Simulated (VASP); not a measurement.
**ScH2: relaxation of cell and atoms with PBE**

ScH2:

```
Sc H
1.0
    -2.34062    2.34062    2.90755
     2.34062   -2.34062    2.90755
     2.34062    2.34062   -2.90755
Sc H
2 4
Direct
  0.50000 0.50000 0.00000
  0.25000 0.75000 0.50000
  0.25000 0.25000 0.50000
  0.75000 0.75000 0.50000
  0.50000 0.50000 0.50000
  0.00000 0.00000 0.50000
```

The cell was built from a structure type or drawn by symmetry, and may not be a known phase.

```yaml
Program: VASP 6.6.1
Task: relaxation of cell and atoms
Functional: PBE
Potentials_or_basis: VASP PAW PBE potentials, release 64 (Sc_sv, H)
Cutoff: 600 eV
k_mesh: 6 × 6 × 6
Occupations: gaussian, width 0.1 eV
Spin: no spin polarisation
Dipole_correction: no
Further_INCAR_settings: ALGO = Normal; EDIFF = 1e-06; IBRION = 2; EDIFFG = -0.04; NSW = 90; ISIF = 3
```

```json
{"Relaxed volume": "12.22 Å³/atom", "Relaxed cell": "a = 4.597 Å, b = 4.597 Å, c = 4.597 Å, α = 105.07°, β = 105.07°, γ = 118.69°", "Space group after relaxing (to 0.1 Å)": "I4_122 (No. 98)", "Energy gained by relaxing": "430.1 meV/atom", "Ionic steps": "14", "Pressure after relaxing": "0.3 GPa", "Largest force after relaxing": "0.007 eV/Å", "Band gap on the k mesh": "zero (bands 13 and 14 overlap by 0.35 eV)"}
```

Forces in eV/Å, atoms in the order of the input:
```
Sc   0.000  0.000  0.000
Sc   0.000  0.000  0.000
H   -0.005 -0.005  0.000
H    0.005  0.005  0.000
H   -0.005  0.005  0.000
H    0.005 -0.005  0.000
```

Stress tensor (GPa, compression positive):
```
0.37 0.00 0.00
0.00 0.37 0.00
0.00 0.00 0.17
```

Step by step:
| step | energy change (eV) | largest force (eV/Å) | pressure (GPa) | volume (Å³) |
| --- | --- | --- | --- | --- |
| 1 | 0.0000 | 2.8683 | 22.20 | 63.72 |
| 2 | -2.0048 | 0.1611 | -0.22 | 78.07 |
| 3 | -2.0271 | 0.0742 | -2.41 | 80.78 |
| 4 | -2.0281 | 0.0411 | -2.10 | 80.37 |
| 5 | -2.1447 | 0.0790 | -1.98 | 78.72 |
| 6 | -2.3697 | 0.1746 | -1.41 | 75.14 |
| 7 | -2.4785 | 0.1694 | 1.52 | 67.40 |
| 8 | -2.4866 | 0.2069 | 0.67 | 69.12 |
| 9 | -2.4876 | 0.1986 | 0.85 | 68.71 |
| 10 | -2.5099 | 0.2025 | 0.31 | 69.75 |
| 11 | -2.5319 | 0.2141 | -0.63 | 71.81 |
| 12 | -2.5503 | 0.1727 | -0.26 | 71.88 |
| 13 | -2.5761 | 0.0025 | 0.85 | 72.07 |
| 14 | -2.5803 | 0.0069 | 0.30 | 73.29 |

Final structure:
```cif
data_structure
_symmetry_space_group_name_H-M 'P 1'
_symmetry_Int_Tables_number 1
_cell_length_a 4.5966
_cell_length_b 4.5966
_cell_length_c 4.5966
_cell_angle_alpha 105.070
_cell_angle_beta 105.070
_cell_angle_gamma 118.685
_cell_volume 73.29
loop_
_atom_site_label
_atom_site_type_symbol
_atom_site_fract_x
_atom_site_fract_y
_atom_site_fract_z
_atom_site_occupancy
Sc1 Sc 0.50000 0.50000 0.00000 1
Sc2 Sc 0.25000 0.75000 0.50000 1
H1 H 0.24572 0.24572 0.49144 1
H2 H 0.75428 0.75428 0.50856 1
H3 H 0.50428 0.49572 0.50000 1
H4 H 0.99572 0.00428 0.50000 1
```

Levels at points of the mesh, in eV from the Fermi level:
| k point | band 9 | band 10 | band 11 | band 12 | band 13 | band 14 | band 15 | band 16 | band 17 |
| --- | --- | --- | --- | --- | --- | --- | --- | --- | --- |
| (0.00, 0.00, 0.00) | -10.96 | -4.11 | -4.11 | -2.31 | 0.07 | 0.63 | 1.15 | 1.15 | 1.63 |
| (0.50, 0.00, 0.00) | -9.12 | -8.43 | -1.15 | -0.40 | -0.03 | 0.04 | 0.89 | 1.33 | 1.55 |
| (0.50, 0.50, 0.00) | -10.29 | -5.05 | -3.48 | -2.10 | -0.26 | 0.23 | 0.32 | 1.16 | 1.27 |
| (0.50, 0.50, 0.50) | -9.64 | -4.58 | -4.58 | -1.33 | -1.33 | 0.52 | 1.18 | 1.32 | 1.32 |

Wall time 5 min on 1 thread of Intel(R) Xeon(R) Platinum 8375C CPU @ 2.90GHz (Ice Lake) (shared host), peak memory 0.23 GiB.

Caveat: the volume moved by over 15 % at a fixed basis, so the end points are rough.
